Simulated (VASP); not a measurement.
# ZnGa4O2 (P-3m1) in VASP: further runs

The runs below take ZnGa4O2 through single point, relaxation of cell and atoms, with PBE.

Program: VASP 6.6.1. These are calculated values, not measurements. Logs are shortened: lines on timing, memory, paths and dates and some standing lists are left out, and cuts for length are marked.

### 1 The cell of the first run

It takes space group P-3m1 (No. 164, trigonal). Conventional cell: a = 3.034 Å, b = 3.034 Å, c = 14.621 Å, α = 90.00°, β = 90.00°, γ = 120.00°. Zn (site symmetry -3m) has 6 Ga at 2.83 Å and 6 Zn at 3.03 Å and 2 O at 3.08 Å within 3.7 Å. Within 2.6 Å of Ga (site symmetry 3m) lie 3 O at 1.95 Å. Within 3.7 Å of Ga (site symmetry 3m) lie 9 Ga at 2.84 to 3.03 Å and 3 O at 3.57 Å. O (site symmetry 3m) has 3 Ga at 1.95 Å within 2.6 Å.

The cell was generated, and may not be a known phase.

### 2 Single point, PBE

The input, INCAR:

```
PREC = Accurate ; ENCUT = 520
EDIFF = 1E-7 ; ISMEAR = 0
SIGMA = 0.2 ; LREAL = F
LASPH = T ; NELM = 100
ALGO = Normal ; ISIF = 2
LWAVE = F ; LCHARG = F
GGA = PE ; NBANDS = 47
```

The input, KPOINTS:

```
regular mesh
0
Gamma
  6 6 2
```

The input, POSCAR:

```
ZnGa4O2
1.0
    3.0340844719     -0.0000000028      0.0000000000
   -1.5170422335      2.6275942313      0.0000000000
    0.0000000000      0.0000000000     14.6205459010
Zn Ga O
1 4 2
Direct
    0.0000000000      0.0000000000      0.5000000000
    0.3333333333      0.6666666667      0.3476042971
    0.6666666667      0.3333333333      0.6523957029
    0.6666666667      0.3333333333      0.9236869775
    0.3333333333      0.6666666667      0.0763130225
    0.0000000000      0.0000000000      0.2891623718
    0.0000000000      0.0000000000      0.7108376282
```

Potentials or basis: VASP PAW PBE potentials, release 64 (Zn, Ga_d, O).

On the command line:

```console
cat potpaw_PBE.64/Zn/POTCAR potpaw_PBE.64/Ga_d/POTCAR potpaw_PBE.64/O/POTCAR > POTCAR
mpirun -np 1 vasp_std > vasp.out
```

OUTCAR:

```text
PREC = Accurate
   ENCUT = 520
   EDIFF = 1E-7
   ISMEAR = 0
   LREAL = F
   LASPH = T
   NELM = 100
   ISIF = 2
   GGA = PE

 ion  position               nearest neighbor table
   1  0.000  0.000  0.500-   2 2.83   3 2.83   2 2.83   3 2.83   3 2.83   2 2.83
   2  0.333  0.667  0.348-   6 1.95   6 1.95   6 1.95   1 2.83   1 2.83   1 2.83
   3  0.667  0.333  0.652-   7 1.95   7 1.95   7 1.95   1 2.83   1 2.83   1 2.83
   4  0.667  0.333  0.924-   5 2.84   5 2.84   5 2.84
   5  0.333  0.667  0.076-   4 2.84   4 2.84   4 2.84
   6  0.000  0.000  0.289-   2 1.95   2 1.95   2 1.95
   7  0.000  0.000  0.711-   3 1.95   3 1.95   3 1.95

  LATTYP: Found a hexagonal cell.
 ALAT       =     3.0340844719
 C/A-ratio  =     4.8187669251

  Lattice vectors:

 A1 = (   3.0340844719,  -0.0000000028,   0.0000000000)
 A2 = (  -1.5170422335,   2.6275942313,   0.0000000000)
 A3 = (   0.0000000000,   0.0000000000,  14.6205459010)

Analysis of symmetry for initial positions (statically):
=====================================================================
 Subroutine PRICEL returns:
 Original cell was already a primitive cell.

 Routine SETGRP: Setting up the symmetry group for a
 hexagonal supercell.

 Subroutine GETGRP returns: Found 12 space group operations
 (whereof 12 operations were pure point group operations)
 out of a pool of 24 trial point group operations.

The static configuration has the point symmetry D_3d.

Analysis of symmetry for dynamics (positions and initial velocities):
=====================================================================
 Subroutine PRICEL returns:
 Original cell was already a primitive cell.

 Routine SETGRP: Setting up the symmetry group for a
 hexagonal supercell.

 Subroutine GETGRP returns: Found 12 space group operations
 (whereof 12 operations were pure point group operations)
 out of a pool of 24 trial point group operations.

The dynamic configuration has the point symmetry D_3d.

 Subroutine INISYM returns: Found 12 space group operations
 (whereof 12 operations are pure point group operations),
 and found     1 'primitive' translations

----------------------------------------------------------------------------------------

                                     Primitive cell

  volume of cell :     116.5600

  direct lattice vectors                    reciprocal lattice vectors
     3.034084472 -0.000000003  0.000000000     0.329588714  0.190288133  0.000000000
    -1.517042234  2.627594231  0.000000000     0.000000000  0.380576266  0.000000000
     0.000000000  0.000000000 14.620545901     0.000000000  0.000000000  0.068396899

  length of vectors
     3.034084472  3.034084472 14.620545901     0.380576266  0.380576266  0.068396899

  position of ions in fractional coordinates (direct lattice)
     0.000000000  0.000000000  0.500000000
     0.333333333  0.666666667  0.347604297
     0.666666667  0.333333333  0.652395703
     0.666666667  0.333333333  0.923686977
     0.333333333  0.666666667  0.076313023
     0.000000000  0.000000000  0.289162372
     0.000000000  0.000000000  0.710837628

  ion indices of the primitive-cell ions
   primitive index   ion index
                 1           1
                 2           2
                 3           3
                 4           4
                 5           5
                 6           6
                 7           7

----------------------------------------------------------------------------------------

 KPOINTS: regular mesh

Automatic generation of k-mesh.
 Grid dimensions read from file:
 generate k-points for:    6    6    2

 Generating k-lattice:

  Cartesian coordinates                     Fractional coordinates (reciprocal lattice)
     0.054931452  0.031714689  0.000000000     0.166666667 -0.000000000  0.000000000
     0.000000000  0.063429378  0.000000000     0.000000000  0.166666667  0.000000000
     0.000000000  0.000000000  0.034198449     0.000000000  0.000000000  0.500000000

  Length of vectors
     0.063429378  0.063429378  0.034198449

  Shift w.r.t. Gamma in fractional coordinates (k-lattice)
     0.000000000  0.000000000  0.000000000

 Subroutine IBZKPT returns following result:
 ===========================================

 Found     14 irreducible k-points:

 Following reciprocal coordinates:
            Coordinates               Weight
  0.000000  0.000000  0.000000      1.000000
  0.166667  0.000000  0.000000      6.000000
  0.333333 -0.000000  0.000000      6.000000
  0.500000  0.000000  0.000000      3.000000
  0.166667  0.166667  0.000000      6.000000
  0.333333  0.166667  0.000000     12.000000
  0.333333  0.333333  0.000000      2.000000
  0.000000  0.000000  0.500000      1.000000
  0.166667  0.000000  0.500000      6.000000
  0.333333 -0.000000  0.500000      6.000000
  0.500000  0.000000  0.500000      3.000000
  0.166667  0.166667  0.500000      6.000000
  0.333333  0.166667  0.500000     12.000000
  0.333333  0.333333  0.500000      2.000000
   k-points           NKPTS =     14   k-points in BZ     NKDIM =     14   number of bands    NBANDS=     47
   number of dos      NEDOS =    301   number of ions     NIONS =      7
   total plane-waves  NPLWV =  64512
   dimension x,y,z NGX =    24 NGY =   24 NGZ =  112
   dimension x,y,z NGXF=    48 NGYF=   48 NGZF=  224
   ions per type =               1   4   2
   NGX,Y,Z   is equivalent  to a cutoff of  13.15, 13.15, 12.74 a.u.
   NGXF,Y,Z  is equivalent  to a cutoff of  26.30, 26.30, 25.47 a.u.
 SYSTEM =  unknown system
   PREC   = accura    normal or accurate (medium, high low for compatibility)
   ISTART =      0    job   : 0-new  1-cont  2-samecut
   ICHARG =      2    charge: 1-file 2-atom 10-const
   ISPIN  =      1    spin polarized calculation?
   LNONCOLLINEAR =      F non collinear calculations
   LSORBIT =      F    spin-orbit coupling
   LASPH  =      T    aspherical Exc in radial PAW
   ENCUT  =  520.0 eV  38.22 Ry    6.18 a.u.   5.64  5.64 27.18*2*pi/ulx,y,z
   NELM   =    100;   NELMIN=  2; NELMDL= -5     # of ELM steps
   EDIFF  = 0.1E-06   stopping-criterion for ELM
   LREAL  =      F    real-space projection
   EDIFFG = 0.1E-05   stopping-criterion for IOM
   NSW    =      0    number of steps for IOM
   IBRION =     -1    ionic relax: 0-MD 1-quasi-New 2-CG
   NFREE  =      0    steps in history (QN), initial steepest desc. (CG)
   ISIF   =      2    stress and relaxation
   ISYM   =      2    0-nonsym 1-usesym 2-fastsym
   POTIM  = 0.5000    time-step for ionic-motion
   TEBEG  =    0.0;   TEEND  =   0.0 temperature during run
   PSTRESS=    0.0 pullay stress
   NELECT =      76.0000    total number of electrons
   NUPDOWN=      -1.0000    fix difference up-down
   EMIN   =  10.00;   EMAX   =-10.00  energy-range for DOS
   EFERMI =   0.00;   METHOD = LEGACY
   ISMEAR =     0;   SIGMA  =   0.20  broadening in eV -4-tet -1-fermi 0-gaus
   EFERMI_NEDOS =   21; number of points for ismear=-14 and -15
   IALGO  =     38    algorithm
   IMIX   =      4    mixing-type and parameters
     AMIX     =   0.40;   BMIX     =  1.00
     AMIX_MAG =   1.60;   BMIX_MAG =  1.00
  volume/ion in A,a.u.               =      16.65       112.37
  Fermi-wavevector in a.u.,A,eV,Ry     =   1.419590  2.682636 27.418936  2.015235
  Thomas-Fermi vector in A             =   2.540594
   LORBIT       =      0    0 simple, 1 ext, 2 COOP (PROOUT), +10 PAW based schemes
   GGA     = PE    functional components
   LHFCALC =     F    Hartree Fock is set to
   AEXX    =    0.0000 exact exchange contribution
   IVDW    =     0    specifies the selected vdW correction
   LEPSILON=     F    determine dielectric tensor
   LRPA    =     F    only Hartree local field effects (RPA)
 non-spin polarized calculation
 Gauss-broadening in eV      SIGMA  =   0.20
  energy-cutoff  :      520.00
  volume of cell :      116.56
 maximum number of plane-waves:      3163
 NGX is ok and might be reduce to    24
   NGX = 11   NGY = 11   NGZ = 55

 number of electron      75.9999950 magnetization

 Free energy of the ion-electron system (eV)
  ---------------------------------------------------
  ext. energy  EPLUGINS =         0.00000000
  ---------------------------------------------------
  free energy    TOTEN  =       -27.02963412 eV

  energy without entropy =      -27.01207181  energy(sigma->0) =      -27.02085297

 E-fermi :   4.3167     XC(G=0): -10.3977

 val. band max:        4.2591030116   @ k =   0.0000   0.0000   0.5000
 cond. band min:       4.5393236009   @ k =   0.3333   0.1667   0.0000
 fundamental gap:      0.2802205893
 Fermi energy:         4.3167097234

 k-point     1 :       0.0000    0.0000    0.0000
  band No.  band energies     occupation
      1     -16.1068      2.00000
      2     -16.1031      2.00000
      3     -11.1911      2.00000
      4     -11.1911      2.00000
      5     -11.1907      2.00000
      6     -11.1907      2.00000
[... 39 lines left out ...]
     46      14.1871      0.00000
     47      14.2415      0.00000

 k-point     2 :       0.1667    0.0000    0.0000
  band No.  band energies     occupation
      1     -15.9499      2.00000
      2     -15.9471      2.00000
      3     -11.1494      2.00000
      4     -11.1488      2.00000
      5     -11.1363      2.00000
      6     -11.1359      2.00000
[... 39 lines left out ...]
     46      11.9341      0.00000
     47      12.3316      0.00000

 k-point     3 :       0.3333   -0.0000    0.0000
  band No.  band energies     occupation
      1     -15.6399      2.00000
      2     -15.6385      2.00000
      3     -11.1109      2.00000
      4     -11.1084      2.00000
      5     -11.0532      2.00000
      6     -11.0529      2.00000
[... 539 lines left out ...]
     46       9.2337      0.00000
     47       9.6296      0.00000

 k-point    14 :       0.3333    0.3333    0.5000
  band No.  band energies     occupation
      1     -15.4237      2.00000
      2     -15.4229      2.00000
      3     -11.1061      2.00000
      4     -11.1061      2.00000
      5     -10.9985      2.00000
      6     -10.9912      2.00000
[... 39 lines left out ...]
     46       9.2448      0.00000
     47       9.2448      0.00000

------------------------ aborting loop because EDIFF is reached ----------------------------------------

  FORCE on cell =-STRESS in cart. coord.  units (eV):
  Direction    XX          YY          ZZ          XY          YZ          ZX
  --------------------------------------------------------------------------------------
  -------------------------------------------------------------------------------------
  Total        0.2144683      0.2144683      0.5887302      0.0000000      0.0000000      0.0000000
  in kB        2.9479768      2.9479768      8.0923998      0.0000000      0.0000000      0.0000000
  external PRESSURE =       4.6627844 kB  Pullay stress =       0.0000000 kB

 VOLUME and BASIS-vectors are now :
 -----------------------------------------------------------------------------
  energy-cutoff  :      520.00
  volume of cell :      116.56
      direct lattice vectors                 reciprocal lattice vectors
     3.034084472 -0.000000003  0.000000000     0.329588714  0.190288133  0.000000000
    -1.517042234  2.627594231  0.000000000     0.000000000  0.380576266  0.000000000
     0.000000000  0.000000000 14.620545901     0.000000000  0.000000000  0.068396899

 POSITION                                       TOTAL-FORCE (eV/Angst)
 -----------------------------------------------------------------------------------
      0.00000      0.00000      7.31027        -0.000000      0.000000      0.000000
      0.00000      1.75173      5.08216         0.000000     -0.000000      0.031554
      1.51704      0.87586      9.53838         0.000000      0.000000     -0.031554
      1.51704      0.87586     13.50481         0.000000     -0.000000     -0.020289
      0.00000      1.75173      1.11574        -0.000000      0.000000      0.020289
      0.00000      0.00000      4.22771        -0.000000     -0.000000     -0.043559
      0.00000      0.00000     10.39283        -0.000000      0.000000      0.043559
 -----------------------------------------------------------------------------------
    total drift:                               -0.000000      0.000000      0.000000

  FREE ENERGIE OF THE ION-ELECTRON SYSTEM (eV)
  ---------------------------------------------------
  free  energy   TOTEN  =       -27.0296341195 eV

  energy  without entropy=      -27.0120718125  energy(sigma->0) =      -27.02085297
```

Run time: 49 s. Hardware: 1 thread of Intel Xeon 6975P-C (Granite Rapids), shared host; peak memory 0.27 GiB.

Results:

* Free energy: -27.0296 eV
* Pressure: 0.5 GPa
* Largest force: 0.044 eV/Å
* Band gap on the k mesh: zero (bands 38 and 39 overlap by 1.35 eV)

Forces on the atoms (eV/Å):
```
Zn   0.000  0.000  0.000
Ga   0.000  0.000  0.032
Ga   0.000  0.000 -0.032
Ga   0.000  0.000 -0.020
Ga   0.000  0.000  0.020
O    0.000  0.000 -0.044
O    0.000  0.000  0.044
```

Caveat: the k points lie up to 0.40 Å⁻¹ apart, too coarse for converged energies and pressures of a metal.

[end of part 1 of 2]

The gap in the log of VASP goes by the Fermi energy; the results here count the filled bands.